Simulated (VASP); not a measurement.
# Ta2Tl (C15 type) (Fd-3m) in VASP: single point with PBEsol

Aim: the single point of Ta2Tl (C15 type) with PBEsol.

Everything below comes from runs of VASP 6.6.1. Logs are shortened: lines on timing, memory, paths and dates and some standing lists are left out, and cuts for length are marked.

### 1 The cell of the first run

Symmetry: Fd-3m, No. 227, cubic system. The conventional cell has a = 7.850 Å, b = 7.850 Å, c = 7.850 Å, α = 90.00°, β = 90.00°, γ = 90.00°. Within 4.3 Å of Tl (site symmetry -43m) lie 12 Ta at 3.25 Å and 4 Tl at 3.40 Å. Within 3.7 Å of Ta (site symmetry -3m) lie 6 Ta at 2.78 Å and 6 Tl at 3.25 Å.

### 2 Single point, PBEsol

The input, POSCAR:

```
Ta2Tl
1.0
    0.0000000000      3.9250271880      3.9250271880
    3.9250271880      0.0000000000      3.9250271880
    3.9250271880      3.9250271880      0.0000000000
Tl Ta
2 4
Direct
    0.1250000000      0.1250000000      0.1250000000
   -0.1250000000     -0.1250000000     -0.1250000000
    0.5000000000      0.5000000000      0.5000000000
    0.5000000000      0.5000000000      0.0000000000
    0.5000000000      0.0000000000      0.5000000000
    0.0000000000      0.5000000000      0.5000000000
```

The input, INCAR.step1:

```
SYSTEM = Ta2Tl
PREC     = Accurate       ! precision mode
ENCUT    = 520            ! plane-wave cutoff, eV
EDIFF    = 1E-7           ! SCF threshold, eV
ISMEAR   = -1             ! smearing method
SIGMA    = 0.05           ! smearing width, eV
LREAL    = .FALSE.        ! projectors in reciprocal space
LASPH    = .TRUE.         ! aspherical terms in the spheres
NELM     = 100            ! most SCF steps
ALGO     = Normal         ! electronic algorithm
ISIF     = 2              ! what is computed and relaxed
LWAVE    = .FALSE.        ! write WAVECAR
LCHARG   = .TRUE.         ! write CHGCAR
LMAXMIX  = 4              ! l up to which the mixer works
GGA      = PS             ! functional
NBANDS   = 44             ! bands
```

The input, KPOINTS.step1:

```
Automatic mesh
0
G
  7 7 7
  0 0 0
```

The input, INCAR.step2:

```
SYSTEM = Ta2Tl
PREC     = Accurate       ! precision mode
ENCUT    = 520            ! plane-wave cutoff, eV
EDIFF    = 1E-7           ! SCF threshold, eV
ISMEAR   = -5             ! smearing method
SIGMA    = 0.05           ! smearing width, eV
LREAL    = .FALSE.        ! projectors in reciprocal space
LASPH    = .TRUE.         ! aspherical terms in the spheres
NELM     = 100            ! most SCF steps
ALGO     = Normal         ! electronic algorithm
ISIF     = 2              ! what is computed and relaxed
LWAVE    = .FALSE.        ! write WAVECAR
LCHARG   = .FALSE.        ! write CHGCAR
LMAXMIX  = 4              ! l up to which the mixer works
GGA      = PS             ! functional
LORBIT   = 11             ! projections on sites
NEDOS    = 2001           ! points of the DOS
ICHARG   = 11             ! starting density
```

The input, KPOINTS.step2:

```
Automatic mesh
0
G
  11 11 11
  0 0 0
```

Potentials or basis: VASP PAW PBE potentials, release 64 (Tl_d, Ta_pv).

On the command line:

```console
$ cat potpaw_PBE.64/Tl_d/POTCAR potpaw_PBE.64/Ta_pv/POTCAR > POTCAR
$ cp INCAR.step1 INCAR
$ cp KPOINTS.step1 KPOINTS
$ mpirun -np 1 vasp_std > vasp.out
$ cp INCAR.step2 INCAR
$ cp KPOINTS.step2 KPOINTS
$ mpirun -np 1 vasp_std > vasp.out
```

OUTCAR:

```text
SYSTEM = Ta2Tl
   PREC = Accurate
   ENCUT = 520
   EDIFF = 1E-7
   ISMEAR = -5
   LREAL = .FALSE.
   LASPH = .TRUE.
   NELM = 100
   ISIF = 2
   GGA = PS
   LORBIT = 11
   ICHARG = 11

 ion  position               nearest neighbor table
   1  0.125  0.125  0.125-   4 3.25   5 3.25   6 3.25   3 3.25   5 3.25   6 3.25   3 3.25   4 3.25
                             6 3.25   3 3.25   4 3.25   5 3.25   2 3.40   2 3.40   2 3.40   2 3.40
   2  0.875  0.875  0.875-   3 3.25   4 3.25   5 3.25   3 3.25   4 3.25   6 3.25   3 3.25   5 3.25
                             6 3.25   4 3.25   5 3.25   6 3.25   1 3.40   1 3.40   1 3.40   1 3.40
   3  0.500  0.500  0.500-   4 2.78   5 2.78   6 2.78   4 2.78   5 2.78   6 2.78   2 3.25   1 3.25
                             2 3.25   1 3.25   2 3.25   1 3.25
   4  0.500  0.500  0.000-   3 2.78   3 2.78   5 2.78   6 2.78   5 2.78   6 2.78   1 3.25   2 3.25
                             2 3.25   1 3.25   2 3.25   1 3.25
   5  0.500  0.000  0.500-   3 2.78   4 2.78   3 2.78   4 2.78   6 2.78   6 2.78   1 3.25   1 3.25
                             2 3.25   1 3.25   2 3.25   2 3.25
   6  0.000  0.500  0.500-   3 2.78   4 2.78   5 2.78   3 2.78   4 2.78   5 2.78   1 3.25   2 3.25
                             1 3.25   2 3.25   1 3.25   2 3.25

  LATTYP: Found a face centered cubic cell.
 ALAT       =     7.8500543760

  Lattice vectors:

 A1 = (   0.0000000000,   3.9250271880,   3.9250271880)
 A2 = (   3.9250271880,   0.0000000000,   3.9250271880)
 A3 = (   3.9250271880,   3.9250271880,   0.0000000000)

Analysis of symmetry for initial positions (statically):
=====================================================================
 Subroutine PRICEL returns:
 Original cell was already a primitive cell.

 Routine SETGRP: Setting up the symmetry group for a
 face centered cubic supercell.

 Subroutine GETGRP returns: Found 48 space group operations
 (whereof 12 operations were pure point group operations)
 out of a pool of 48 trial point group operations.

The static configuration has the point symmetry D_3d.
 The point group associated with its full space group is O_h .

Analysis of symmetry for dynamics (positions and initial velocities):
=====================================================================
 Subroutine PRICEL returns:
 Original cell was already a primitive cell.

 Routine SETGRP: Setting up the symmetry group for a
 face centered cubic supercell.

 Subroutine GETGRP returns: Found 48 space group operations
 (whereof 12 operations were pure point group operations)
 out of a pool of 48 trial point group operations.

The dynamic configuration has the point symmetry D_3d.
 The point group associated with its full space group is O_h .

 Subroutine INISYM returns: Found 48 space group operations
 (whereof 12 operations are pure point group operations),
 and found     1 'primitive' translations

----------------------------------------------------------------------------------------

                                     Primitive cell

  volume of cell :     120.9367

  direct lattice vectors                    reciprocal lattice vectors
     0.000000000  3.925027188  3.925027188    -0.127387653  0.127387653  0.127387653
     3.925027188  0.000000000  3.925027188     0.127387653 -0.127387653  0.127387653
     3.925027188  3.925027188  0.000000000     0.127387653  0.127387653 -0.127387653

  length of vectors
     5.550826682  5.550826682  5.550826682     0.220641887  0.220641887  0.220641887

  position of ions in fractional coordinates (direct lattice)
     0.125000000  0.125000000  0.125000000
     0.875000000  0.875000000  0.875000000
     0.500000000  0.500000000  0.500000000
     0.500000000  0.500000000  0.000000000
     0.500000000  0.000000000  0.500000000
     0.000000000  0.500000000  0.500000000

  ion indices of the primitive-cell ions
   primitive index   ion index
                 1           1
                 2           2
                 3           3
                 4           4
                 5           5
                 6           6

----------------------------------------------------------------------------------------

 KPOINTS: Automatic mesh

Automatic generation of k-mesh.
 Grid dimensions read from file:
 generate k-points for:   11   11   11

 Generating k-lattice:

  Cartesian coordinates                     Fractional coordinates (reciprocal lattice)
    -0.011580696  0.011580696  0.011580696     0.090909091  0.000000000  0.000000000
     0.011580696 -0.011580696  0.011580696     0.000000000  0.090909091  0.000000000
     0.011580696  0.011580696 -0.011580696     0.000000000  0.000000000  0.090909091

  Length of vectors
     0.020058353  0.020058353  0.020058353

  Shift w.r.t. Gamma in fractional coordinates (k-lattice)
     0.000000000  0.000000000  0.000000000

 TETIRR: Found    201 inequivalent tetrahedra from     7986

 Subroutine IBZKPT returns following result:
 ===========================================

 Found     56 irreducible k-points:

 Following reciprocal coordinates:
            Coordinates               Weight
  0.000000  0.000000  0.000000      1.000000
  0.090909  0.000000  0.000000      8.000000
  0.181818  0.000000  0.000000      8.000000
  0.272727  0.000000  0.000000      8.000000
  0.363636  0.000000  0.000000      8.000000
  0.454545  0.000000  0.000000      8.000000
[... 16 lines left out ...]
 -0.272727  0.181818  0.000000     24.000000
 -0.181818  0.181818  0.000000     12.000000
 [... further k-points ...]
   k-points           NKPTS =     56   k-points in BZ     NKDIM =     56   number of bands    NBANDS=     42
   number of dos      NEDOS =   2001   number of ions     NIONS =      6
   total plane-waves  NPLWV =  74088
   dimension x,y,z NGX =    42 NGY =   42 NGZ =   42
   dimension x,y,z NGXF=    84 NGYF=   84 NGZF=   84
   ions per type =               2   4
   NGX,Y,Z   is equivalent  to a cutoff of  12.58, 12.58, 12.58 a.u.
   NGXF,Y,Z  is equivalent  to a cutoff of  25.16, 25.16, 25.16 a.u.
 SYSTEM =  Ta2Tl
   PREC   = accura    normal or accurate (medium, high low for compatibility)
   ISTART =      0    job   : 0-new  1-cont  2-samecut
   ICHARG =     11    charge: 1-file 2-atom 10-const
   ISPIN  =      1    spin polarized calculation?
   LNONCOLLINEAR =      F non collinear calculations
   LSORBIT =      F    spin-orbit coupling
   LASPH  =      T    aspherical Exc in radial PAW
   ENCUT  =  520.0 eV  38.22 Ry    6.18 a.u.  10.32 10.32 10.32*2*pi/ulx,y,z
   NELM   =    100;   NELMIN=  2; NELMDL=  0     # of ELM steps
   EDIFF  = 0.1E-06   stopping-criterion for ELM
   LREAL  =      F    real-space projection
   EDIFFG = 0.1E-05   stopping-criterion for IOM
   NSW    =      0    number of steps for IOM
   IBRION =     -1    ionic relax: 0-MD 1-quasi-New 2-CG
   NFREE  =      0    steps in history (QN), initial steepest desc. (CG)
   ISIF   =      2    stress and relaxation
   ISYM   =      2    0-nonsym 1-usesym 2-fastsym
   POTIM  = 0.5000    time-step for ionic-motion
   TEBEG  =    0.0;   TEEND  =   0.0 temperature during run
   PSTRESS=    0.0 pullay stress
   NELECT =      70.0000    total number of electrons
   NUPDOWN=      -1.0000    fix difference up-down
   EMIN   =  10.00;   EMAX   =-10.00  energy-range for DOS
   EFERMI =   0.00;   METHOD = LEGACY
   ISMEAR =    -5;   SIGMA  =   0.05  broadening in eV -4-tet -1-fermi 0-gaus
   EFERMI_NEDOS =   21; number of points for ismear=-14 and -15
   IALGO  =     38    algorithm
   IMIX   =      4    mixing-type and parameters
     AMIX     =   0.40;   BMIX     =  1.00
     AMIX_MAG =   1.60;   BMIX_MAG =  1.00
  volume/ion in A,a.u.               =      20.16       136.02
  Fermi-wavevector in a.u.,A,eV,Ry     =   1.364337  2.578222 25.326078  1.861414
  Thomas-Fermi vector in A             =   2.490661
   LORBIT       =     11    0 simple, 1 ext, 2 COOP (PROOUT), +10 PAW based schemes
   GGA     = PS    functional components
   LHFCALC =     F    Hartree Fock is set to
   AEXX    =    0.0000 exact exchange contribution
   IVDW    =     0    specifies the selected vdW correction
   LEPSILON=     F    determine dielectric tensor
   LRPA    =     F    only Hartree local field effects (RPA)
 non-spin polarized calculation
 Fermi weights with tetrahedron method with Bloechl corrections
  energy-cutoff  :      520.00
  volume of cell :      120.94
 maximum number of plane-waves:      3287
 NGX is ok and might be reduce to    42

 number of electron      69.9999985 magnetization

 Free energy of the ion-electron system (eV)
  ---------------------------------------------------
  ext. energy  EPLUGINS =         0.00000000
  ---------------------------------------------------
  free energy    TOTEN  =       -51.89175618 eV

  energy without entropy =      -51.89175618  energy(sigma->0) =      -51.89175618

 E-fermi :   6.7607     XC(G=0): -12.1191

 val. band max:        6.8518462041   @ k =   0.4545   0.4545   0.0000
 cond. band min:       6.6703384008   @ k =  -0.1818   0.1818   0.0000
 fundamental gap:     -0.1815078032
 Fermi energy:         6.7607284444

 k-point     1 :       0.0000    0.0000    0.0000
  band No.  band energies     occupation
      1     -28.2957      2.00000
      2     -27.8158      2.00000
      3     -27.8158      2.00000
      4     -27.8158      2.00000
      5     -27.6577      2.00000
      6     -27.6577      2.00000
[... 34 lines left out ...]
     41       9.9309      0.00000
     42       9.9332      0.00000
[... 994 lines left out ...]
      2     -27.7701      2.00000
      3     -27.7331      2.00000
      4     -27.7315      2.00000
      5     -27.6326      2.00000
      6     -27.5481      2.00000
[... 34 lines left out ...]
     41       9.7382      0.00000
     42       9.8260      0.00000

 [... further k-points ...]

------------------------ aborting loop because EDIFF is reached ----------------------------------------

  FORCE on cell =-STRESS in cart. coord.  units (eV):
  Direction    XX          YY          ZZ          XY          YZ          ZX
  --------------------------------------------------------------------------------------
  -------------------------------------------------------------------------------------
  Total        0.3543802      0.3543802      0.3543802     -0.0000000      0.0000000     -0.0000000
  in kB        4.6948536      4.6948536      4.6948536     -0.0000000      0.0000000     -0.0000000
  external PRESSURE =       4.6948536 kB  Pullay stress =       0.0000000 kB

 VOLUME and BASIS-vectors are now :
 -----------------------------------------------------------------------------
  energy-cutoff  :      520.00
  volume of cell :      120.94
      direct lattice vectors                 reciprocal lattice vectors
     0.000000000  3.925027188  3.925027188    -0.127387653  0.127387653  0.127387653
     3.925027188  0.000000000  3.925027188     0.127387653 -0.127387653  0.127387653
     3.925027188  3.925027188  0.000000000     0.127387653  0.127387653 -0.127387653

 POSITION                                       TOTAL-FORCE (eV/Angst)
 -----------------------------------------------------------------------------------
      0.98126      0.98126      0.98126        -0.000000     -0.000000     -0.000000
      6.86880      6.86880      6.86880         0.000000      0.000000      0.000000
      3.92503      3.92503      3.92503         0.000000     -0.000000     -0.000000
      1.96251      1.96251      3.92503         0.000000     -0.000000     -0.000000
      1.96251      3.92503      1.96251         0.000000     -0.000000     -0.000000
      3.92503      1.96251      1.96251         0.000000     -0.000000     -0.000000
 -----------------------------------------------------------------------------------
    total drift:                                0.000000      0.000000      0.000000

  FREE ENERGIE OF THE ION-ELECTRON SYSTEM (eV)
  ---------------------------------------------------
  free  energy   TOTEN  =       -51.8917561811 eV

  energy  without entropy=      -51.8917561811  energy(sigma->0) =      -51.89175618

 total charge

# of ion       s       p       d       tot
------------------------------------------
    1        0.995   0.667   9.638  11.300
    2        0.995   0.667   9.638  11.300
    3        0.385   6.127   2.462   8.974
    4        0.385   6.127   2.462   8.974
    5        0.385   6.127   2.462   8.974
    6        0.385   6.127   2.462   8.974
--------------------------------------------------
tot          3.528  25.844  29.125  58.497
```

Wall time 3 min (1 thread of Intel Xeon 6975P-C (Granite Rapids), shared host); peak memory 0.39 GiB.

What came out:

```
Valence electrons inside the program's atomic spheres : Tl 11.30; Ta 8.97
```

Levels at points of the mesh, in eV from the Fermi level:
```tsv
k point	band 31	band 32	band 33	band 34	band 35	band 36	band 37	band 38	band 39	band 40
(0.00, 0.00, 0.00)	-3.14	-1.55	-1.55	0.46	0.46	0.46	2.37	3.05	3.06	3.07
```

Caveat: the PAW data sets were made with another functional, which shifts forces and pressure a little; spin-orbit coupling is left out, which moves the levels of the heavy elements.
